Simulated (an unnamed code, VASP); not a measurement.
# One calculation of Si, two programs

INCAR

```
SYSTEM = Si
ALGO     = Normal         ! electronic algorithm
EDIFF    = 1E-7           ! SCF threshold, eV
ENCUT    = 520            ! plane-wave cutoff, eV
GGA      = PE             ! functional
ISIF     = 2              ! what is computed and relaxed
ISMEAR   = 0              ! smearing method
LASPH    = .True.         ! aspherical terms in the spheres
LCHARG   = .True.         ! write CHGCAR
LELF     = .True.         ! ELF
LREAL    = .False.        ! projectors in reciprocal space
LVHAR    = .True.       
LWAVE    = .False.        ! write WAVECAR
NBANDS   = 26             ! bands
NELM     = 80             ! most SCF steps
PREC     = Accurate       ! precision mode
SIGMA    = 0.05           ! smearing width, eV
```

Contents of KPOINTS:

```
k-points
0
Gamma
  10 10 4
  0 0 0
```

Contents of POSCAR:

```
Si
1.0
    0.0000000000      0.0000000000      3.8608359371
    3.3455832253     -3.3455832253     -1.9304179686
    6.6911664507      6.6911664507      0.0000000000
Si
8
Direct
   -0.0135203880      0.0000000000      0.1786105076
    0.4864796120      0.0000000000      0.6786105076
    0.4864796120      0.0000000000      0.3213894924
   -0.0135203880      0.0000000000      0.8213894924
    0.8349098804      0.6427789847      0.0000000000
    0.3349098804      0.6427789847      0.5000000000
    0.1921308957      0.3572210153      0.0000000000
    0.6921308957      0.3572210153      0.5000000000
```

Input for the unnamed code:

```yaml
crystal:
  lattice:
    - [0.0, 0.0, 3.8608359371]
    - [3.3455832253, -3.3455832253, -1.9304179686]
    - [6.6911664507, 6.6911664507, 0.0]
  atoms:
    - { symbol: Si, position: [-0.013520388, 0.0, 0.1786105076] }
    - { symbol: Si, position: [0.486479612, 0.0, 0.6786105076] }
    - { symbol: Si, position: [0.486479612, 0.0, 0.3213894924] }
    - { symbol: Si, position: [-0.013520388, 0.0, 0.8213894924] }
    - { symbol: Si, position: [0.8349098804, 0.6427789847, 0.0] }
    - { symbol: Si, position: [0.3349098804, 0.6427789847, 0.5] }
    - { symbol: Si, position: [0.1921308957, 0.3572210153, 0.0] }
    - { symbol: Si, position: [0.6921308957, 0.3572210153, 0.5] }
basis:
  ecutwfc: 420
kpoints:
  mp_grid: { grid: [10, 10, 4] }
hamiltonian:
  xc: pbe
  pseudopotentials: { kind: paw, paw: { folder: soft_1 } }
scf:
  occupations: { method: gaussian, width: 0.05 }
output:
  forces: true
  stress: true
  eigenvalues: true
```

Change from the starting cell: mode 4 frozen in at +0.000 Å and mode 7 at -0.052 Å (largest displacements).

Alike in both runs: task single point; functional PBE; k mesh 10 × 10 × 4; occupations gaussian, width 0.05 eV; no spin polarisation.

```csv
,VASP,unnamed code
version,VASP 6.6.1,unnamed code
potentials or method,"VASP PAW PBE potentials, release 64 (Si)","scalar-relativistic, plane waves, PAW"
plane-wave cutoff (eV),520,420
valence electrons in the cell,32,32
```

The unnamed code gave:

* gap on the k mesh at the Fermi level (eV): 0.34
* least direct gap on the mesh (eV): 0.50
* pressure (GPa): -0.1
* traceless stress, the component that is largest in VASP (GPa): 0.06
* rms of the force components (eV/Å): 0.069

**Question.** Which values does VASP return?

**Answer.** gap on the k mesh at the Fermi level (eV): 0.34; least direct gap on the mesh (eV): 0.50; pressure (GPa): -0.2; traceless stress, the component that is largest in VASP (GPa): 0.05; rms of the force components (eV/Å): 0.070.

Atom by atom the forces differ by 0.000 eV/Å (rms over components).

Run times:

|  | unnamed code | VASP |
| --- | --- | --- |
| wall time | 30 s | not given |
| run on | 2 threads | 1 core |
| processor | Arm Neoverse N1 | AMD EPYC 7R13 |
| launch command | `dft run input.yaml --threads 2 --pin off --max-ram 4096MiB --backend cpu --events-out ev --progress --plain --runs-dir out` | `mpirun -np 1 vasp_std > vasp.out` |

Each time is that of a single run on a host shared with other jobs, which can slow it. A time includes anything else that the run computed. The unnamed code was a development build. These times show the scale of the cost.
